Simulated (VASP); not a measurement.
## AlGaN2: single point with r2SCAN

Crystal: AlGaN2.

```
Al Ga N
1.0
     3.06006    0.00000    0.00000
     0.00000    3.06006    0.00000
     0.00000    0.00000    4.20124
Al Ga N
1 1 2
Direct
  0.50000 0.50000 0.50000
  0.00000 0.00000 0.00000
  0.50000 0.00000 0.73908
  0.00000 0.50000 0.26092
```

This cell differs from its parent crystal: strain -0.025 along x and y, -0.050 along z.

| Quantity | Value |
| --- | --- |
| Program | VASP 6.6.1 |
| Task | single point |
| Functional | r2SCAN |
| Potentials or basis | VASP PAW PBE potentials, release 64 (Al, Ga_d, N) |
| Cutoff | 520 eV |
| k mesh | 8 × 8 × 6 |
| Occupations | gaussian, width 0.05 eV |
| Spin | no spin polarisation |
| Dipole correction | no |
| Further INCAR settings | ALGO = Normal; EDIFF = 1e-06; NBANDS = 21 |

```
Pressure               : 26.1 GPa
Largest force          : 0.195 eV/Å
Band gap on the k mesh : 3.99 eV (least direct gap 4.13 eV)
```

Forces in eV/Å, atoms in the order of the input:
```
Al   0.000  0.000  0.000
Ga   0.000  0.000  0.000
N    0.000  0.000 -0.195
N    0.000  0.000  0.195
```

Stress tensor (GPa, compression positive):
```
25.18  0.00  0.00
 0.00 25.18  0.00
 0.00  0.00 27.84
```

Levels at points of the mesh, in eV from the valence-band top:
| k point | band 10 | band 11 | band 12 | band 13 | band 14 | band 15 | band 16 | band 17 |
| --- | --- | --- | --- | --- | --- | --- | --- | --- |
| (0.00, 0.00, 0.00) | -2.78 | -0.18 | 0.00 | 0.00 | 4.13 | 4.21 | 8.71 | 13.01 |
| (0.50, 0.00, 0.00) | -3.16 | -2.97 | -1.23 | -0.85 | 8.17 | 8.71 | 9.03 | 9.87 |
| (0.50, 0.50, 0.00) | -2.49 | -2.47 | -2.47 | -2.45 | 3.99 | 3.99 | 7.88 | 10.20 |
| (0.00, 0.00, 0.50) | -1.91 | -1.91 | -1.12 | -1.12 | 6.38 | 6.63 | 9.61 | 10.62 |
| (0.50, 0.00, 0.50) | -1.20 | -0.91 | -0.68 | -0.48 | 6.72 | 8.13 | 10.66 | 10.98 |
| (0.50, 0.50, 0.50) | -4.52 | -3.65 | -3.62 | -3.62 | 7.26 | 7.26 | 10.94 | 12.22 |

It took 78 s on 1 thread of Intel Xeon 8481C (shared host), peak memory 0.19 GiB.

Caveat: the cell differs from its parent crystal (strain -0.025 along x and y, -0.050 along z); the cell stands under pressure; the PAW data sets were made with another functional, which shifts forces and pressure a little. A k mesh can miss the band edges.
